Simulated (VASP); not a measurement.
Runs of VASP 6.6.1 on H3Pt. The structure is that of space group Fm-3m (No. 225), or close to it. The cells are those of the table. 

```tsv
task	cell	k mesh	gap on the mesh (eV)	pressure (GPa)
single point	a = 3.352 Å, angles 60.0°, 4 atoms	16 × 16 × 16	none	(a)
single point	a = 3.780 Å, angles 60.0°, 4 atoms	6 × 6 × 6	none	-25.1
single point	a = 3.356 Å, angles 60.0°, 4 atoms	6 × 6 × 6	none	-0.5
relaxation of cell and atoms	relaxed from a = 3.356 Å, angles 60.0°, 4 atoms	16 × 16 × 16	none	-0.1
```

Alike in all rows: level PBE; potentials or basis VASP PAW PBE potentials, release 64 (H, Pt); no spin polarisation; cutoff (eV) 500; smearing gaussian 0.1 eV.

Question: Fill in the values left out.

Answer: (a) -0.4.

Caveats: some runs use coarse meshes; spin-orbit coupling is left out, which moves the levels of the heavy elements; an odd number of electrons without spin polarisation forces a metal; a magnetic or distorted state may lie lower; the cell stands under tension (at least some runs).

A k mesh can miss the band edges, and the runs leave out spin-orbit coupling on Pt.

A gap of «none» marks levels without a gap at the run's occupations.

Wall-clock times with 4 atoms in the input: PBE single point (3 runs), 6.5 to 22 s each; PBE cell relaxation, 33 s. They ran on one MPI rank of Intel Xeon (Emerald Rapids) or Intel Xeon 8481C. Launch command: `mpirun -np 1 vasp_std > vasp.out`. Each time covers all that its run computed. The hosts were shared with other jobs, which can slow a run.
